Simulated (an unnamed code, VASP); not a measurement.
One calculation of Ti, two programs

```
Ti
1.0
     4.56802    0.00000    0.00000
    -2.28401    3.95602    0.00000
     0.00000    0.00000    2.96579
Ti
3
Direct
  0.00000 0.00000 0.00000
  0.33333 0.66667 0.50000
  0.66667 0.33333 0.50000
```

Change from the starting cell: strain +0.000 along x and y, +0.050 along z, atoms carried along.

Alike in both runs: task single point; functional r2SCAN; k mesh 12 × 12 × 16; occupations gaussian, width 0.15 eV; no spin polarisation.

```csv
,VASP,unnamed code
version,VASP 6.6.1,unnamed code
potentials or method,"VASP PAW PBE potentials, release 64 (Ti_sv)","scalar-relativistic, plane waves, PAW"
plane-wave cutoff (eV),520,500
valence electrons in the cell,36,36
```

The unnamed code gave:

| Item | Value |
| --- | --- |
| gap on the k mesh at the Fermi level (eV) | none |
| pressure (GPa) | -5.4 |
| traceless stress, the component that is largest in VASP (GPa) | -6.03 |

Question: What did VASP give for the same quantities?

Answer: gap on the k mesh at the Fermi level (eV): none; pressure (GPa): -5.1; traceless stress, the component that is largest in VASP (GPa): -6.09.

VASP's potentials were made for PBE, not for r2SCAN. A gap of «none» marks a metal or a gap that the smearing closes.

Cost of the runs:

- unnamed code: 6.9 s of wall time on 2 threads of a virtual AMD Turin (Zen 5), started by `dft run input.yaml --threads 2 --pin off --max-ram 5120MiB --backend cpu --events-out ev --progress --plain --runs-dir out`.

Each run was timed once on a shared host, so it is rough. A run may also have computed things that aren't shown. The unnamed code was a development build.
